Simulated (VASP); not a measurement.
# Er5Br: relaxation of cell and atoms with PBE

Crystal: Er5Br.

```
Er Br
1.0
     5.85799    0.00000    0.00000
    -2.92900    5.07317    0.00000
     0.00000    0.00000    6.19579
Er Br
5 1
Direct
  0.33333 0.66667 0.00000
  0.66667 0.33333 0.00000
  0.33333 0.66667 0.50000
  0.66667 0.33333 0.50000
  0.00000 0.00000 0.50000
  0.00000 0.00000 0.00000
```

The cell was generated, and may not be a known phase.

```
Program                : VASP 6.6.1
Task                   : relaxation of cell and atoms
Functional             : PBE
Potentials or basis    : VASP PAW PBE potentials, release 64 (Er_3, Br), 4f in core
Cutoff                 : 500 eV
k mesh                 : 3 × 3 × 4
Occupations            : gaussian, width 0.1 eV
Spin                   : no spin polarisation
Dipole correction      : no
Further INCAR settings : ALGO = Normal; EDIFF = 1e-07; IBRION = 2; EDIFFG = -0.04; NSW = 90; ISIF = 3
```

| Quantity | Value |
| --- | --- |
| Relaxed volume | 30.98 Å³/atom |
| Relaxed cell | a = 5.865 Å, b = 5.865 Å, c = 6.241 Å, α = 90.00°, β = 90.00°, γ = 120.00° |
| Space group after relaxing (to 0.1 Å) | P6/mmm (No. 191) |
| Energy gained by relaxing | 0.7 meV/atom |
| Ionic steps | 2 |
| Pressure after relaxing | 0.0 GPa |
| Band gap on the k mesh | zero (bands 26 and 27 overlap by 0.49 eV) |

Stress tensor (GPa, compression positive):
```
-0.04  0.00  0.00
 0.00 -0.04  0.00
 0.00  0.00  0.13
```

The path:
```tsv
step	energy change (eV)	largest force (eV/Å)	pressure (GPa)	volume (Å³)
1	0.0000	0.0000	0.34	184.13
2	-0.0039	0.0000	0.02	185.89
```

Final structure:
```xyz
6
Lattice="5.8646 0.0000 0.0000 -2.9323 5.0789 0.0000 0.0000 0.0000 6.2409" Properties=species:S:1:pos:R:3 pbc="T T T"
Er    0.0000    3.3859    0.0000
Er    2.9323    1.6930    0.0000
Er    0.0000    3.3859    3.1204
Er    2.9323    1.6930    3.1204
Er    5.8646    0.0000    3.1204
Br    0.0000    0.0000    0.0000
```

Levels at points of the mesh, in eV from the Fermi level:
```
           k point  band 23  band 24  band 25  band 26  band 27  band 28  band 29  band 30
(0.00, 0.00, 0.00)    -0.77    -0.69    -0.29    -0.03    -0.03     0.00     0.00     0.80
(0.00, 0.00, 0.50)    -0.39    -0.05    -0.05     0.24     0.24     0.82     0.89     1.27
```

Run time: 3 min on 1 thread of Intel(R) Xeon(R) Platinum 8375C CPU @ 2.90GHz (Ice Lake) (shared host), peak memory 0.34 GiB.

Caveat: the k points lie up to 0.41 Å⁻¹ apart in the final cell; spin-orbit coupling is left out, which moves the levels of the heavy elements; the 4f electrons are frozen in the core, so they carry no moment and show no levels; the run has no spin polarisation. Spin polarisation is off, so any magnetic state and its effect on volume and gap are missing.
